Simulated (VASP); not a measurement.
Runs of VASP 6.6.1 on Nb. It takes space group Fm-3m (No. 225, cubic). The conventional cell has a = 4.230 Å, b = 4.230 Å, c = 4.230 Å, α = 90.00°, β = 90.00°, γ = 90.00°. Within 3.9 Å of Nb (site symmetry m-3m) lie 12 Nb at 2.99 Å. This isn't the form of Nb at room conditions, which is bcc.

```tsv
spin	fixed moment (μB)	pressure (GPa)	moment (μB)
collinear, zero start	0.0	-10.5	0.00
collinear	-	-10.6	0.00
collinear	1.0	-8.8	1.00
collinear	0.75	(a)	0.75
collinear	0.5	-10.5	0.50
```

Alike in all rows: task single point; level LDA; potentials or basis VASP PAW LDA potentials, release 64 (Nb_sv); cell as given; k mesh 13 × 13 × 13; cutoff (eV) 500; smearing fermi-dirac 0.05 eV.

Question: Estimate the missing entries.

Answer: (a) -9.8.

Caveats: the cell stands under tension; the total moment is fixed, so each spin has its own Fermi level and the state may be an excited one (at least some runs); the total moment is fixed, so each spin has its own Fermi level (at least some runs).

Cost: 5 timed runs behind this (LDA single point) took 21 to 31 s of wall time each (median 27 s), on one MPI rank of Intel Xeon (Emerald Rapids) or Intel Xeon 8481C. Launch command: `mpirun -np 1 vasp_std > vasp.out`. The hosts were shared with other jobs, which can slow a run.
